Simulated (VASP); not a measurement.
## InSe2: single point with PBE

The system is InSe2.

```xyz
6
Lattice="3.6665 0.0000 0.0000 0.0000 3.6665 0.0000 0.0000 0.0000 10.2383" Properties=species:S:1:pos:R:3 pbc="T T T"
In    0.0000    1.8332    7.2035
In    1.8332    0.0000    3.0347
Se    0.0000    1.8332    3.7449
Se    1.8332    0.0000    6.4934
Se    0.0000    0.0000    0.0000
Se    1.8332    1.8332    0.0000
```

```json
{
 "Program": "VASP 6.6.1",
 "Task": "single point",
 "Functional": "PBE",
 "Potentials or basis": "VASP PAW PBE potentials, release 64 (In_d, Se)",
 "Cutoff": "500 eV",
 "k mesh": "12 × 12 × 6",
 "Occupations": "gaussian, width 0.15 eV",
 "Spin": "no spin polarisation",
 "Dipole correction": "no",
 "Further INCAR settings": "ALGO = Normal; EDIFF = 1e-06; NBANDS = 34"
}
```

The pressure is 9.4 GPa. The largest force is 0.631 eV/Å and the band gap on the k mesh is zero (bands 25 and 26 overlap by 2.66 eV).

Forces in eV/Å, atoms in the order of the input:
```
In   0.000  0.000  0.631
In   0.000  0.000 -0.631
Se   0.000  0.000  0.201
Se   0.000  0.000 -0.201
Se   0.000  0.000  0.000
Se   0.000  0.000  0.000
```

Stress tensor (GPa, compression positive):
```
14.36  0.00  0.00
 0.00 14.36  0.00
 0.00  0.00 -0.38
```

Levels at points of the mesh, in eV from the Fermi level:
```tsv
k point	band 23	band 24	band 25	band 26	band 27	band 28
(0.00, 0.00, 0.00)	-2.37	-1.74	0.11	0.59	2.76	3.13
(0.50, 0.00, 0.00)	-1.23	-1.23	-1.21	-1.21	1.22	1.22
(0.50, 0.50, 0.00)	-1.98	-1.98	-1.73	-1.73	2.20	2.20
(0.00, 0.00, 0.50)	-2.35	-1.33	0.09	0.59	1.58	3.24
(0.50, 0.00, 0.50)	-1.26	-1.26	-1.21	-1.21	0.63	0.63
(0.50, 0.50, 0.50)	-2.08	-2.08	-1.91	-1.91	2.72	2.72
```

Wall time 7.9 min on 1 thread of Oxide Virtual Turin-like Processor, with other jobs on the host, peak memory 0.48 GiB.

Caveat: the stress differs along the axes, from -0 to 14 GPa; spin-orbit coupling is left out, which moves the levels of the heavy elements.
